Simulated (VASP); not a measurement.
A run of VASP 6.6.1 is set up as follows.

INCAR

```
  PREC = Accurate
  ENCUT = 500
  EDIFF = 1E-6
  ISMEAR = 0
  SIGMA = 0.15
  LREAL = F
  LASPH = T
  NELM = 120
  ALGO = Normal
  ISIF = 2
  LWAVE = F
  LCHARG = F
  GGA = PE
  NBANDS = 40
  GGA_COMPAT = F
```

File KPOINTS:

```
regular mesh
0
Gamma
  3 3 3
```

File POSCAR:

```
In2SiS5
1.0
   -3.5184527779      3.5184527779      3.3592162775
    3.5184527779     -3.5184527779      3.3592162775
    3.5184527779      3.5184527779     -3.3592162775
In Si S
2 1 5
Direct
    0.2500000000      0.7500000000      0.5000000000
    0.5000000000      0.5000000000      0.0000000000
    0.0000000000      0.0000000000      0.0000000000
    0.7776477393      0.7776477393      0.5552954786
    0.2223522607      0.2223522607      0.4447045214
    0.2223522607      0.7776477393      0.0000000000
    0.7776477393      0.2223522607      0.0000000000
    0.7500000000      0.2500000000      0.5000000000
```

Potentials or basis: VASP PAW PBE potentials, release 64 (In_d, Si, S).

Run with:

```bash
$ cat potpaw_PBE.64/In_d/POTCAR potpaw_PBE.64/Si/POTCAR potpaw_PBE.64/S/POTCAR > POTCAR
$ mpirun -np 1 vasp_std > vasp.out
```

Problem. Predict the band gap on the k mesh.

Solution. Zero (bands 30 and 31 overlap by 0.21 eV).

Problem. Estimate the pressure.

Solution. -0.2 GPa.

Problem. What does it give for the largest force?

Solution. 0.046 eV/Å.

Stress tensor (GPa, compression positive):
```
-0.34  0.00  0.00
 0.00 -0.34  0.00
 0.00  0.00  0.02
```

Caveat: the k points lie up to 0.43 Å⁻¹ apart; semilocal functionals underestimate gaps, and a narrow one can read as zero; spin-orbit coupling is left out, which moves the levels of the heavy elements.

The PBE single point behind this (8 atoms in its input) took 68 s of wall time on one MPI rank of Intel Xeon 8481C. The host was shared with other jobs, which can slow a run.
